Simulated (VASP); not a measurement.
# Bi (R-3m) in VASP: further runs, part 2 of 2

VASP 6.6.1. The steps go on from the part before.

### Step 3. Single point, PBEsol (32.37 Å³/atom)

This run uses another cell than the first one, of 32.37 Å³/atom.

INCAR reads:

```
SYSTEM = Bi
PREC     = Accurate       ! precision mode
ENCUT    = 520            ! plane-wave cutoff, eV
EDIFF    = 1E-6           ! SCF threshold, eV
ISMEAR   = 0              ! smearing method
SIGMA    = 0.1            ! smearing width, eV
LREAL    = .FALSE.        ! projectors in reciprocal space
LASPH    = .TRUE.         ! aspherical terms in the spheres
NELM     = 80             ! most SCF steps
ALGO     = Fast           ! electronic algorithm
ISIF     = 2              ! what is computed and relaxed
LWAVE    = .FALSE.        ! write WAVECAR
LCHARG   = .TRUE.         ! write CHGCAR
GGA      = PS             ! functional
LELF     = .TRUE.         ! ELF
LVHAR    = .TRUE.       
NBANDS   = 22             ! bands
```

KPOINTS reads:

```
Automatic mesh
0
G
  12 12 12
  0 0 0
```

POSCAR reads:

```
Bi
1.0
    2.2302970599      1.2876626079      3.7566518022
   -2.2302970599      1.2876626079      3.7566518022
    0.0000000000     -2.5753252158      3.7566518022
Bi
2
Direct
    0.2397353828      0.2397353828      0.2397353828
    0.7602646172      0.7602646172      0.7602646172
```

Potentials or basis: VASP PAW PBE potentials, release 64 (Bi_d).

Started as:

```sh
cat potpaw_PBE.64/Bi_d/POTCAR > POTCAR
mpirun -np 1 vasp_std > vasp.out
```

OUTCAR:

```text
SYSTEM = Bi
   PREC = Accurate
   ENCUT = 520
   EDIFF = 1E-6
   ISMEAR = 0
   LREAL = .FALSE.
   LASPH = .TRUE.
   NELM = 80
   ISIF = 2
   GGA = PS

 ion  position               nearest neighbor table
   1  0.240  0.240  0.240-   2 3.06   2 3.06   2 3.06   2 3.33   2 3.33   2 3.33
   2  0.760  0.760  0.760-   1 3.06   1 3.06   1 3.06   1 3.33   1 3.33   1 3.33

  LATTYP: Found a trigonal (rhomboedric) cell.
 ALAT       =     4.5546385949
 COS(alpha) =     0.5204348940

  Lattice vectors:

 A1 = (   2.2302970599,   1.2876626079,   3.7566518022)
 A2 = (  -2.2302970599,   1.2876626079,   3.7566518022)
 A3 = (   0.0000000000,  -2.5753252158,   3.7566518022)

Analysis of symmetry for initial positions (statically):
=====================================================================
 Subroutine PRICEL returns:
 Original cell was already a primitive cell.

 Routine SETGRP: Setting up the symmetry group for a
 trigonal (rhombohedral) supercell.

 Subroutine GETGRP returns: Found 12 space group operations
 (whereof 12 operations were pure point group operations)
 out of a pool of 12 trial point group operations.

The static configuration has the point symmetry D_3d.

Analysis of symmetry for dynamics (positions and initial velocities):
=====================================================================
 Subroutine PRICEL returns:
 Original cell was already a primitive cell.

 Routine SETGRP: Setting up the symmetry group for a
 trigonal (rhombohedral) supercell.

 Subroutine GETGRP returns: Found 12 space group operations
 (whereof 12 operations were pure point group operations)
 out of a pool of 12 trial point group operations.

The dynamic configuration has the point symmetry D_3d.

 Subroutine INISYM returns: Found 12 space group operations
 (whereof 12 operations are pure point group operations),
 and found     1 'primitive' translations

----------------------------------------------------------------------------------------

                                     Primitive cell

  volume of cell :      64.7317

  direct lattice vectors                    reciprocal lattice vectors
     2.230297060  1.287662608  3.756651802     0.224185383  0.129433491  0.088731496
    -2.230297060  1.287662608  3.756651802    -0.224185383  0.129433491  0.088731496
     0.000000000 -2.575325216  3.756651802     0.000000000 -0.258866982  0.088731496

  length of vectors
     4.554638595  4.554638595  4.554638595     0.273651956  0.273651956  0.273651956

  position of ions in fractional coordinates (direct lattice)
     0.239735383  0.239735383  0.239735383
     0.760264617  0.760264617  0.760264617

  ion indices of the primitive-cell ions
   primitive index   ion index
                 1           1
                 2           2

----------------------------------------------------------------------------------------

 KPOINTS: Automatic mesh

Automatic generation of k-mesh.
 Grid dimensions read from file:
 generate k-points for:   12   12   12

 Generating k-lattice:

  Cartesian coordinates                     Fractional coordinates (reciprocal lattice)
     0.018682115  0.010786124  0.007394291     0.083333333  0.000000000 -0.000000000
    -0.018682115  0.010786124  0.007394291     0.000000000  0.083333333 -0.000000000
     0.000000000 -0.021572249  0.007394291    -0.000000000 -0.000000000  0.083333333

  Length of vectors
     0.022804330  0.022804330  0.022804330

  Shift w.r.t. Gamma in fractional coordinates (k-lattice)
     0.000000000  0.000000000  0.000000000

 Subroutine IBZKPT returns following result:
 ===========================================

 Found    189 irreducible k-points:

 Following reciprocal coordinates:
            Coordinates               Weight
  0.000000  0.000000  0.000000      1.000000
  0.083333 -0.000000  0.000000      6.000000
  0.166667  0.000000  0.000000      6.000000
  0.250000 -0.000000  0.000000      6.000000
  0.333333 -0.000000  0.000000      6.000000
  0.416667 -0.000000  0.000000      6.000000
[... 16 lines left out ...]
  0.500000  0.166667 -0.000000     12.000000
 -0.416667  0.166667 -0.000000     12.000000
 [... further k-points ...]
   k-points           NKPTS =    189   k-points in BZ     NKDIM =    189   number of bands    NBANDS=     22
   number of dos      NEDOS =    301   number of ions     NIONS =      2
   total plane-waves  NPLWV =  46656
   dimension x,y,z NGX =    36 NGY =   36 NGZ =   36
   dimension x,y,z NGXF=    72 NGYF=   72 NGZF=   72
   ions per type =               2
   NGX,Y,Z   is equivalent  to a cutoff of  13.14, 13.14, 13.14 a.u.
   NGXF,Y,Z  is equivalent  to a cutoff of  26.28, 26.28, 26.28 a.u.
 SYSTEM =  Bi
   PREC   = accura    normal or accurate (medium, high low for compatibility)
   ISTART =      0    job   : 0-new  1-cont  2-samecut
   ICHARG =      2    charge: 1-file 2-atom 10-const
   ISPIN  =      1    spin polarized calculation?
   LNONCOLLINEAR =      F non collinear calculations
   LSORBIT =      F    spin-orbit coupling
   LASPH  =      T    aspherical Exc in radial PAW
   ENCUT  =  520.0 eV  38.22 Ry    6.18 a.u.   8.47  8.47  8.47*2*pi/ulx,y,z
   NELM   =     80;   NELMIN=  2; NELMDL= -5     # of ELM steps
   EDIFF  = 0.1E-05   stopping-criterion for ELM
   LREAL  =      F    real-space projection
   EDIFFG = 0.1E-04   stopping-criterion for IOM
   NSW    =      0    number of steps for IOM
   IBRION =     -1    ionic relax: 0-MD 1-quasi-New 2-CG
   NFREE  =      0    steps in history (QN), initial steepest desc. (CG)
   ISIF   =      2    stress and relaxation
   ISYM   =      2    0-nonsym 1-usesym 2-fastsym
   POTIM  = 0.5000    time-step for ionic-motion
   TEBEG  =    0.0;   TEEND  =   0.0 temperature during run
   PSTRESS=    0.0 pullay stress
   NELECT =      30.0000    total number of electrons
   NUPDOWN=      -1.0000    fix difference up-down
   EMIN   =  10.00;   EMAX   =-10.00  energy-range for DOS
   EFERMI =   0.00;   METHOD = LEGACY
   ISMEAR =     0;   SIGMA  =   0.10  broadening in eV -4-tet -1-fermi 0-gaus
   EFERMI_NEDOS =   21; number of points for ismear=-14 and -15
   IALGO  =     68    algorithm
   IMIX   =      4    mixing-type and parameters
     AMIX     =   0.40;   BMIX     =  1.00
     AMIX_MAG =   1.60;   BMIX_MAG =  1.00
  volume/ion in A,a.u.               =      32.37       218.42
  Fermi-wavevector in a.u.,A,eV,Ry     =   1.266902  2.394097 21.837894  1.605040
  Thomas-Fermi vector in A             =   2.400078
   LORBIT       =      0    0 simple, 1 ext, 2 COOP (PROOUT), +10 PAW based schemes
   GGA     = PS    functional components
   LHFCALC =     F    Hartree Fock is set to
   AEXX    =    0.0000 exact exchange contribution
   IVDW    =     0    specifies the selected vdW correction
   LEPSILON=     F    determine dielectric tensor
   LRPA    =     F    only Hartree local field effects (RPA)
 non-spin polarized calculation
 RMM-DIIS sequential band-by-band and
 Gauss-broadening in eV      SIGMA  =   0.10
  energy-cutoff  :      520.00
  volume of cell :       64.73
 maximum number of plane-waves:      1764
 NGX is ok and might be reduce to    36

 number of electron      30.0000001 magnetization

 Free energy of the ion-electron system (eV)
  ---------------------------------------------------
  ext. energy  EPLUGINS =         0.00000000
  ---------------------------------------------------
  free energy    TOTEN  =        -8.57142451 eV

  energy without entropy =       -8.56996680  energy(sigma->0) =       -8.57069566

 E-fermi :   7.1754     XC(G=0): -10.1083

 val. band max:        7.1683492535   @ k =   0.2500   0.1667   0.0833
 cond. band min:       7.2079769981   @ k =  -0.4167   0.5000   0.4167
 fundamental gap:      0.0396277446
 Fermi energy:         7.1753740086

 k-point     1 :       0.0000    0.0000    0.0000
  band No.  band energies     occupation
      1     -15.8377      2.00000
      2     -15.8377      2.00000
      3     -15.6543      2.00000
      4     -15.6543      2.00000
      5     -15.6468      2.00000
      6     -15.4253      2.00000
[... 14 lines left out ...]
     21      12.7124      0.00000
     22      13.3142      0.00000
[... 552 lines left out ...]
  band No.  band energies     occupation
      1     -15.7132      2.00000
      2     -15.6172      2.00000
      3     -15.5855      2.00000
      4     -15.5671      2.00000
      5     -15.5549      2.00000
      6     -15.5336      2.00000
[... 14 lines left out ...]
     21      15.2105      0.00000
     22      17.6711      0.00000

 [... further k-points ...]

------------------------ aborting loop because EDIFF is reached ----------------------------------------

  FORCE on cell =-STRESS in cart. coord.  units (eV):
  Direction    XX          YY          ZZ          XY          YZ          ZX
  --------------------------------------------------------------------------------------
  -------------------------------------------------------------------------------------
  Total        1.1617371      1.1617371      1.1248559     -0.0000000      0.0000000      0.0000000
  in kB       28.7542119     28.7542119     27.8413615     -0.0000000      0.0000000      0.0000000
  external PRESSURE =      28.4499284 kB  Pullay stress =       0.0000000 kB

 VOLUME and BASIS-vectors are now :
 -----------------------------------------------------------------------------
  energy-cutoff  :      520.00
  volume of cell :       64.73
      direct lattice vectors                 reciprocal lattice vectors
     2.230297060  1.287662608  3.756651802     0.224185383  0.129433491  0.088731496
    -2.230297060  1.287662608  3.756651802    -0.224185383  0.129433491  0.088731496
     0.000000000 -2.575325216  3.756651802     0.000000000 -0.258866982  0.088731496

 POSITION                                       TOTAL-FORCE (eV/Angst)
 -----------------------------------------------------------------------------------
      0.00000      0.00000      2.70181         0.000000     -0.000000      0.001467
      0.00000      0.00000      8.56815         0.000000      0.000000     -0.001467
 -----------------------------------------------------------------------------------
    total drift:                               -0.000000      0.000000     -0.000000

  FREE ENERGIE OF THE ION-ELECTRON SYSTEM (eV)
  ---------------------------------------------------
  free  energy   TOTEN  =        -8.5714245112 eV

  energy  without entropy=       -8.5699668041  energy(sigma->0) =       -8.57069566
```

It took 1.8 min on 1 thread of Intel Xeon 6975P-C (Granite Rapids), shared host; peak memory 0.35 GiB.

Results:

| Quantity | Value |
| --- | --- |
| Free energy | -8.5714 eV |
| Pressure | 2.8 GPa |
| Band gap on the k mesh | zero (bands 15 and 16 overlap by 0.26 eV) |

Stress tensor (GPa, compression positive):
```
2.88 0.00 0.00
0.00 2.88 0.00
0.00 0.00 2.78
```

Levels at points of the mesh, in eV from the Fermi level:
```csv
k point,band 11,band 12,band 13,band 14,band 15,band 16,band 17,band 18,band 19,band 20
"(0.00, 0.00, 0.00)",-13.62,-7.19,-1.60,-1.40,-1.40,2.99,3.19,3.19,5.40,5.54
"(0.50, 0.00, 0.00)",-11.38,-10.94,-1.01,-0.94,-0.33,-0.27,0.20,0.51,8.01,8.69
"(0.50, 0.50, 0.00)",-11.51,-9.42,-5.32,-3.41,-3.30,2.35,5.35,5.55,7.54,9.76
"(0.50, 0.50, 0.50)",-11.87,-10.54,-0.77,-0.55,-0.55,0.28,0.28,0.38,7.63,9.05
```

Caveat: the PAW data sets were made with another functional, which shifts forces and pressure a little; spin-orbit coupling is left out, which moves the levels of the heavy elements.

### Step 4. Single point, PBEsol (33.40 Å³/atom)

This run uses another cell than the first one, of 33.40 Å³/atom.

INCAR reads:

```
  PREC = Accurate
  ENCUT = 520
  EDIFF = 1E-7
  ISMEAR = 0
  SIGMA = 0.1
  LREAL = False
  LASPH = True
  NELM = 100
  ALGO = Fast
  ISIF = 2
  LWAVE = False
  LCHARG = False
  GGA = PS
  NBANDS = 22
```

KPOINTS reads:

```
regular mesh
0
Gamma
  12 12 12
```

POSCAR reads:

```
Bi
1.0
    2.2456074166      1.2965020465      3.8238652470
   -2.2456074166      1.2965020465      3.8238652470
    0.0000000000     -2.5930040929      3.8238652470
Bi
2
Direct
    0.2382089528      0.2382089528      0.2382089528
    0.7617910472      0.7617910472      0.7617910472
```

Started as:

```sh
cat potpaw_PBE.64/Bi_d/POTCAR > POTCAR
mpirun -np 1 vasp_std > vasp.out
```

Wall time 2.1 min (1 thread of Intel Xeon 6975P-C (Granite Rapids), shared host); peak memory 0.35 GiB.

It converged, with:

* Free energy: -8.5979 eV
* Pressure: 1.2 GPa
* Band gap on the k mesh: zero (bands 15 and 16 overlap by 0.23 eV)

Forces on the atoms (eV/Å):
```
Bi   0.000  0.000  0.002
Bi   0.000  0.000 -0.002
```

Stress tensor (GPa, compression positive):
```
1.27 0.00 0.00
0.00 1.27 0.00
0.00 0.00 1.15
```

Levels at points of the mesh, in eV from the Fermi level:
```
           k point  band 11  band 12  band 13  band 14  band 15  band 16  band 17  band 18  band 19  band 20
(0.00, 0.00, 0.00)   -13.40    -7.31    -1.57    -1.31    -1.31     2.86     3.12     3.12     5.44     5.62
(0.50, 0.00, 0.00)   -11.28   -10.78    -1.10    -0.99    -0.31    -0.26     0.28     0.67     7.81     8.59
(0.50, 0.50, 0.00)   -11.40    -9.43    -5.08    -3.27    -3.13     2.38     5.19     5.47     7.25     9.71
(0.50, 0.50, 0.50)   -11.83   -10.34    -0.81    -0.53    -0.53     0.42     0.42     0.49     7.41     9.02
```

Caveat: the PAW data sets were made with another functional, which shifts forces and pressure a little; spin-orbit coupling is left out, which moves the levels of the heavy elements.

### Step 5. Single point, PBEsol

INCAR reads:

```
SYSTEM = Bi
  ALGO = Fast
  EDIFF = 1E-6
  ENCUT = 520
  GGA = PS
  ISIF = 2
  ISMEAR = 0
  LASPH = .True.
  LCHARG = .False.
  LREAL = .False.
  LWAVE = .False.
  NBANDS = 22
  NELM = 60
  PREC = Accurate
  SIGMA = 0.1
```

KPOINTS reads:

```
k-points
0
Gamma
  12 12 12
  0 0 0
```

POSCAR reads:

```
Bi
1.0
    2.2622621274      1.3061176482      3.8842990891
   -2.2622621274      1.3061176482      3.8842990891
    0.0000000000     -2.6122352964      3.8842990891
Bi
2
Direct
    0.2366973713      0.2366973713      0.2366973713
    0.7633026287      0.7633026287      0.7633026287
```

Started as:

```sh
cat potpaw_PBE.64/Bi_d/POTCAR > POTCAR
mpirun -np 1 vasp_std > vasp.out
```

It took 2.2 min on 1 thread of Intel Xeon 6975P-C (Granite Rapids), shared host; peak memory 0.36 GiB.

It converged, with:

* Free energy: -8.6059 eV
* Pressure: -0.1 GPa
* Largest force: 0.006 eV/Å
* Band gap on the k mesh: zero (bands 15 and 16 overlap by 0.20 eV)

Forces in eV/Å, atoms in the order of the input:
```
Bi   0.000  0.000  0.006
Bi   0.000  0.000 -0.006
```

Levels at points of the mesh, in eV from the Fermi level:
| k point | band 13 | band 14 | band 15 | band 16 | band 17 | band 18 |
| --- | --- | --- | --- | --- | --- | --- |
| (0.00, 0.00, 0.00) | -1.50 | -1.23 | -1.23 | 2.73 | 3.05 | 3.05 |
| (0.50, 0.00, 0.00) | -1.16 | -1.03 | -0.28 | -0.26 | 0.39 | 0.82 |
| (0.50, 0.50, 0.00) | -4.86 | -3.12 | -2.98 | 2.41 | 5.05 | 5.40 |
| (0.50, 0.50, 0.50) | -0.85 | -0.53 | -0.53 | 0.54 | 0.54 | 0.59 |

Caveat: the PAW data sets were made with another functional, which shifts forces and pressure a little; spin-orbit coupling is left out, which moves the levels of the heavy elements.

### Step 6. Single point, PBEsol (35.46 Å³/atom)

This run uses another cell than the first one, of 35.46 Å³/atom.

INCAR reads:

```
SYSTEM = Bi
ALGO = Fast
EDIFF = 1E-7
ENCUT = 520
GGA = PS
ISIF = 2
ISMEAR = 0
LASPH = .TRUE.
LCHARG = .FALSE.
LREAL = .FALSE.
LWAVE = .FALSE.
NBANDS = 22
NELM = 60
PREC = Accurate
SIGMA = 0.1
```

KPOINTS reads:

```
k-points
0
G
  12 12 12
  0 0 0
```

POSCAR reads:

```
Bi
1.0
    2.2757736700      1.3139185410      3.9534622917
   -2.2757736700      1.3139185410      3.9534622917
    0.0000000000     -2.6278370819      3.9534622917
Bi
2
Direct
    0.2351117413      0.2351117413      0.2351117413
    0.7648882587      0.7648882587      0.7648882587
```

Potentials or basis: VASP PAW PBE potentials, release 64 (Bi_d).

Started as:

```sh
cat potpaw_PBE.64/Bi_d/POTCAR > POTCAR
mpirun -np 1 vasp_std > vasp.out
```

Run time: 2.8 min. Hardware: 1 thread of Intel Xeon 6975P-C (Granite Rapids), shared host; peak memory 0.37 GiB.

It converged, with:

```
Free energy            : -8.5991 eV
Pressure               : -1.1 GPa
Largest force          : 0.005 eV/Å
Band gap on the k mesh : zero (bands 15 and 16 overlap by 0.22 eV)
```

Forces in eV/Å, atoms in the order of the input:
```
Bi   0.000  0.000  0.005
Bi   0.000  0.000 -0.005
```

Levels at points of the mesh, in eV from the Fermi level:
```csv
k point,band 12,band 13,band 14,band 15,band 16,band 17,band 18,band 19
"(0.00, 0.00, 0.00)",-7.50,-1.47,-1.16,-1.16,2.59,2.98,2.98,5.57
"(0.50, 0.00, 0.00)",-10.50,-1.25,-1.07,-0.26,-0.25,0.48,0.96,7.49
"(0.50, 0.50, 0.00)",-9.43,-4.65,-2.99,-2.84,2.40,4.91,5.36,6.72
"(0.50, 0.50, 0.50)",-9.95,-0.88,-0.53,-0.53,0.67,0.67,0.69,7.02
```

Caveat: the PAW data sets were made with another functional, which shifts forces and pressure a little; spin-orbit coupling is left out, which moves the levels of the heavy elements.

### Step 7. Single point, PBEsol (36.50 Å³/atom)

This run uses another cell than the first one, of 36.50 Å³/atom.

INCAR reads:

```
SYSTEM = Bi
PREC = Accurate
ENCUT = 520
EDIFF = 1E-6
ISMEAR = 0
SIGMA = 0.1
LREAL = .False.
LASPH = .True.
NELM = 80
ALGO = Fast
ISIF = 2
LWAVE = .False.
LCHARG = .False.
GGA = PS
NBANDS = 22
```

KPOINTS reads:

```
regular mesh
0
Gamma
  12 12 12
  0 0 0
```

POSCAR reads:

```
Bi
1.0
    2.2825782980      1.3178471948      4.0443898394
   -2.2825782980      1.3178471948      4.0443898394
    0.0000000000     -2.6356943896      4.0443898394
Bi
2
Direct
    0.2333380489      0.2333380489      0.2333380489
    0.7666619511      0.7666619511      0.7666619511
```

Started as:

```sh
cat potpaw_PBE.64/Bi_d/POTCAR > POTCAR
mpirun -np 1 vasp_std > vasp.out
```

Wall time 2.2 min (1 thread of Intel Xeon 6975P-C (Granite Rapids), shared host); peak memory 0.37 GiB.

It converged, with:

```
Free energy            : -8.5809 eV
Pressure               : -1.8 GPa
Largest force          : 0.009 eV/Å
Band gap on the k mesh : zero (bands 15 and 16 overlap by 0.24 eV)
```

Forces on the atoms (eV/Å):
```
Bi   0.000  0.000  0.009
Bi   0.000  0.000 -0.009
```

Levels at points of the mesh, in eV from the Fermi level:
```
           k point  band 11  band 12  band 13  band 14  band 15  band 16  band 17  band 18  band 19  band 20
(0.00, 0.00, 0.00)   -12.88    -7.60    -1.48    -1.08    -1.08     2.41     2.89     2.89     5.63     5.86
(0.50, 0.00, 0.00)   -11.05   -10.39    -1.40    -1.15    -0.29    -0.22     0.54     1.12     7.26     8.20
(0.50, 0.50, 0.00)   -11.15    -9.46    -4.47    -2.90    -2.71     2.37     4.75     5.33     6.44     9.04
(0.50, 0.50, 0.50)   -11.78    -9.79    -0.90    -0.52    -0.52     0.80     0.81     0.81     6.78     8.93
```

Caveat: the PAW data sets were made with another functional, which shifts forces and pressure a little; spin-orbit coupling is left out, which moves the levels of the heavy elements.

### Step 8. The runs side by side

```csv
task,cell,cutoff (eV),smearing,second try,gap on the mesh (eV),pressure (GPa),largest force (eV/Å)
relaxation of cell and atoms,"relaxed from a = 4.681 Å, angles 57.8°, 2 atoms, atomic positions A",500,fermi-dirac 0.15 eV,timeout,none,0.0,-
single point,"a = 4.555 Å, angles 58.6°, 2 atoms, atomic positions B",520,gaussian 0.1 eV,-,none,2.8,-
single point,"a = 4.620 Å, angles 58.2°, 2 atoms, atomic positions C",520,gaussian 0.1 eV,-,none,1.2,-
single point,"a = 4.681 Å, angles 57.8°, 2 atoms, atomic positions A",520,gaussian 0.1 eV,-,none,-0.1,0.01
single point,"a = 4.747 Å, angles 57.3°, 2 atoms, atomic positions D",520,gaussian 0.1 eV,-,none,-1.1,-
single point,"a = 4.827 Å, angles 56.4°, 2 atoms, atomic positions E",520,gaussian 0.1 eV,-,none,-1.8,0.01
```

Alike in all rows: level PBEsol; potentials or basis VASP PAW PBE potentials, release 64 (Bi_d); no spin polarisation; k mesh 12 × 12 × 12.

Caveats: the PAW data sets were made with another functional, which shifts forces and pressure a little; spin-orbit coupling is left out, which moves the levels of the heavy elements.

Absolute energies hang on the potentials; compare differences alone.

The gap in the log of VASP goes by the Fermi energy; the results here count the filled bands.